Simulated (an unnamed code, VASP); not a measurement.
# One calculation of CuSbSe4, two programs

```xyz
6
Lattice="2.2467 1.2971 8.0973 -2.2467 1.2971 8.0973 0.0000 -2.5942 8.0973" Properties=species:S:1:pos:R:3 pbc="T T T"
Cu    0.0000    0.0000    0.0000
Sb    0.0000    0.0000   12.1459
Se    0.0000    0.0000   15.7353
Se    0.0000    0.0000    2.6182
Se    0.0000    0.0000   21.6736
Se    0.0000    0.0000    8.5566
```

Change from the starting cell: species swapped into the TiVH4 type (R-3m, No. 166).

Alike in both runs: functional PBE; k mesh 3 × 3 × 3; occupations gaussian, width 0.15 eV; collinear spin.

The unnamed code relaxed the structure, and its values are those at the end. VASP's run is a single point on that final structure, the one shown.

|  | VASP | unnamed code |
| --- | --- | --- |
| version | VASP 6.6.1 | unnamed code |
| potentials or method | VASP PAW PBE potentials, release 64 (Cu, Sb, Se) | scalar-relativistic, plane waves, PAW |
| plane-wave cutoff (eV) | 520 | 420 |
| valence electrons in the cell | 40 | 98 |

```csv
,VASP,unnamed code,unnamed code less VASP
gap on the k mesh at the Fermi level (eV),none,none,-
pressure (GPa),0.0,0.0,+0.01
rms of the force components (eV/Å),0.017,0.022,+0.0048
net moment per atom (μB),0.00,0.00,0.000
```

A gap of «none» marks a metal or a gap that the smearing closes. The functional is the same, so the differences come from potentials, cutoffs and numerics. VASP's potentials hold 40 valence electrons a cell and the unnamed code's 98, so a difference there can come from the potentials and not from the codes. The unnamed code's warnings: filled band counts differ across k points, seeded moment not kept.

The k mesh is coarse, so the values compare programs but aren't converged. Spin-orbit coupling is off throughout.

How long it took:

|  | unnamed code | VASP |
| --- | --- | --- |
| wall time | 123 s | not given |
| run on | 1 thread | 1 core |
| processor | Arm Neoverse V1 | Intel Xeon 6975P-C (Granite Rapids) |
| launch command | `dft run input.yaml --threads 1 --pin off --max-ram 2560MiB --backend cpu --events-out ev --progress --plain --runs-dir out` | `mpirun -np 1 vasp_std > vasp.out` |

Each time is that of a single run on a host shared with other jobs, which can slow it. The unnamed code's time covers its whole relaxation, of 13 steps. The unnamed code was a development build. These times show the scale of the cost.
